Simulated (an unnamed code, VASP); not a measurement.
# InAs: VASP beside the unnamed code

```
CELL_PARAMETERS angstrom
8.64386 0.00000 0.00000
0.00000 6.11213 0.00000
0.00000 0.00000 24.48289
ATOMIC_POSITIONS crystal
In 0.25000 0.50000 0.32676
In 0.75000 0.50000 0.32676
In 0.50000 0.00000 0.41502
In 0.00000 0.00000 0.41502
In 0.74985 0.50830 0.50895
In 0.25014 0.50815 0.50891
In 0.00008 0.94043 0.57538
In 0.49991 0.95116 0.57642
As 0.50000 0.25000 0.32676
As 0.00000 0.25000 0.32676
As 0.75000 0.75000 0.41502
As 0.25000 0.75000 0.41502
As 0.99998 0.25766 0.50378
As 0.50002 0.25922 0.50239
As 0.25108 0.72460 0.60366
As 0.74895 0.72501 0.60370
```

Alike in both runs: task single point; functional PBE; dispersion D3(BJ); k mesh 2 × 3 × 1; occupations gaussian, width 0.1 eV; no spin polarisation.

|  | VASP | unnamed code |
| --- | --- | --- |
| version | VASP 6.6.1 | unnamed code |
| potentials or method | VASP PAW PBE potentials, release 64 (In_d, As) | scalar-relativistic, plane waves, PAW |
| plane-wave cutoff (eV) | 400 | 420 |
| valence electrons in the cell | 144 | 224 |

The unnamed code gave:

| Property | Result |
| --- | --- |
| gap on the k mesh at the Fermi level (eV) | 0.48 |
| least direct gap on the mesh (eV) | 0.48 |
| rms of the force components (eV/Å) | 0.361 |

Question: Estimate VASP's values.

Answer: gap on the k mesh at the Fermi level (eV): 0.48; least direct gap on the mesh (eV): 0.48; rms of the force components (eV/Å): 0.360.

VASP's potentials hold 144 valence electrons a cell and the unnamed code's 224, so a difference there can come from the potentials and not from the codes.

Time and hardware:

|  | VASP | unnamed code |
| --- | --- | --- |
| wall time | not given | 14 s |
| run on | 1 core | 4 threads |
| processor | virtual AMD Turin | Intel Xeon Platinum 8488C (Sapphire Rapids) |
| launch command | `mpirun -np 1 vasp_std > vasp.out` | `dft run input.yaml --threads 4 --pin off --max-ram 10240MiB --backend cpu --events-out ev --progress --plain --runs-dir out` |

Each run was timed once on a host shared with other jobs, which can slow it. A run may also have computed things that aren't shown. The unnamed code was a development build.
